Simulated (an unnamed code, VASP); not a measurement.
## Two plane-wave programs on Pd

INCAR

```
PREC = Accurate
ENCUT = 520
EDIFF = 1E-6
ISMEAR = -1
SIGMA = 0.1
LREAL = F
LASPH = T
NELM = 60
ALGO = Normal
ISIF = 2
LWAVE = F
LCHARG = T
GGA = CA
LELF = T
LVHAR = T
NBANDS = 11
```

The input KPOINTS:

```
Automatic mesh
0
Gamma
  23 23 23
```

POSCAR

```
Pd
1.0
    0.0000000000      1.9951027826      1.9951027826
    1.9951027826      0.0000000000      1.9951027826
    1.9951027826      1.9951027826      0.0000000000
Pd
1
Direct
    0.0000000000      0.0000000000      0.0000000000
```

Input for the unnamed code:

```yaml
crystal:
  lattice:
    - [0.0, 1.9951027826, 1.9951027826]
    - [1.9951027826, 0.0, 1.9951027826]
    - [1.9951027826, 1.9951027826, 0.0]
  atoms:
    - { symbol: Pd, position: [0.0, 0.0, 0.0] }
hamiltonian:
  xc: lda
  pseudopotentials:
    kind: paw
    paw:
      Pd: "pseudopotentials/Pd.paw"
basis:
  ecutwfc: 420
  fft_grid_basis: typed
kpoints:
  mp_grid: { grid: [23, 23, 23], shift: [0, 0, 0] }
magnetization:
  spin_polarized: false
scf:
  occupations: { method: fermi_dirac, width: 0.1 }
output:
  stress: true
```

Alike in both runs: task single point; functional LDA; k mesh 23 × 23 × 23; occupations fermi-dirac, width 0.1 eV; no spin polarisation.

|  | VASP | unnamed code |
| --- | --- | --- |
| version | VASP 6.6.1 | unnamed code |
| potentials or method | VASP PAW LDA potentials, release 64 (Pd), cutoff 520 eV | plane waves (420 eV) with PAW, scalar-relativistic |
| valence electrons in the cell | 10 | 18 |

The unnamed code gave:

| Property | Result |
| --- | --- |
| pressure (GPa) | -18.9 |

Which values does VASP return?

Pressure (GPa): -18.7.

LDA's correlation is that of Perdew and Zunger in VASP and of Perdew and Wang (1992) in the unnamed code. VASP's potentials hold 10 valence electrons a cell and the unnamed code's 18, so a difference there can come from the potentials and not from the codes.
